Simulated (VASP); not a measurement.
NaSi16C16 (a cell with a defect): single point with PBE

System: NaSi16C16 (a cell with a defect).

```
Si C Na
1.0
     6.18792    0.00000    0.00000
    -3.09396    5.35890    0.00000
     0.00000    0.00000   10.12878
Si C Na
16 16 1
Cartesian
  1.5649 0.8914 9.4926
  -0.0015 1.7946 4.4170
  0.0558 0.0286 6.9059
  -0.0050 0.0096 1.9089
  -0.0925 3.5039 9.5756
  -1.5524 4.4822 4.4167
  -1.5408 2.6806 6.8941
  -1.5539 2.6900 2.0156
  4.6632 1.0198 9.5757
  3.0840 1.7940 4.4165
  3.0649 0.0208 6.9054
  3.0910 0.0087 1.9081
  3.2129 3.5130 9.5800
  1.5422 4.4761 4.4206
  1.5546 2.6245 6.9058
  1.5415 2.6893 1.9086
  1.5695 0.8859 7.5929
  -0.0039 1.7953 2.5362
  0.0036 0.0085 5.0485
  0.0095 0.0041 0.0064
  -0.0360 3.5300 7.5792
  -1.5595 4.4938 2.5364
  -1.5454 2.6869 5.0279
  -1.5408 2.6844 0.1432
  4.6634 0.9526 7.5787
  3.0695 1.7938 2.5366
  3.0953 0.0079 5.0465
  3.1055 0.0014 0.0069
  3.1585 3.5413 7.5815
  1.5349 4.4796 2.5284
  1.5487 2.6841 5.0483
  1.5546 2.6827 0.0053
  -1.5324 -0.8947 8.5356
```

```json
{
  "Program": "VASP 6.6.1",
  "Task": "single point",
  "Functional": "PBE",
  "Potentials or basis": "VASP PAW PBE potentials, release 64 (Si, C, Na_pv)",
  "Cutoff": "520 eV",
  "k mesh": "1 × 1 × 1, shifted",
  "Occupations": "fermi-dirac, width 0.01 eV",
  "Spin": "no spin polarisation"
}
```

```
Largest force : 0.216 eV/Å
```

Forces in eV/Å, atoms in the order of the input:
```
Si  -0.075  0.048 -0.005
Si   0.120 -0.057 -0.014
Si   0.091 -0.048 -0.006
Si  -0.103  0.074 -0.004
Si  -0.146  0.114  0.045
Si   0.112 -0.057 -0.007
Si   0.088 -0.039  0.000
Si  -0.096  0.069 -0.023
Si  -0.198  0.055  0.035
Si   0.110 -0.045  0.001
Si   0.053 -0.010 -0.034
Si  -0.101  0.061 -0.016
Si  -0.037  0.005 -0.049
Si   0.117 -0.063 -0.009
Si   0.104 -0.023 -0.002
Si  -0.100  0.059 -0.012
C   -0.164  0.091  0.007
C    0.185 -0.110  0.019
C   -0.097  0.034 -0.002
C    0.066 -0.026  0.029
C   -0.121  0.130 -0.010
C    0.163 -0.123  0.007
C   -0.119  0.046  0.017
C    0.115 -0.086 -0.002
C   -0.151  0.077 -0.015
C    0.172 -0.088 -0.004
C   -0.098  0.024  0.039
C    0.082 -0.038 -0.038
C   -0.009  0.008 -0.031
C    0.167 -0.096  0.004
C   -0.101  0.036  0.003
C    0.064 -0.068  0.052
Na  -0.093  0.044  0.025
```

Levels at points of the mesh, in eV from the Fermi level:
```csv
k point,band 64,band 65,band 66,band 67,band 68,band 69,band 70,band 71
"(0.25, 0.25, 0.25)",-0.88,-0.84,-0.66,-0.32,3.81,3.90,4.15,4.31
```

Wall time 7.8 min on 1 thread of Intel(R) Xeon(R) Platinum 8488C (Sapphire Rapids) (shared host), peak memory 0.47 GiB.

Caveat: the k points lie up to 0.59 Å⁻¹ apart; the cell carries a net charge on a neutralising background, which shifts energy and pressure; the cell is charged against a uniform background, so pressure and absolute levels hang on convention.
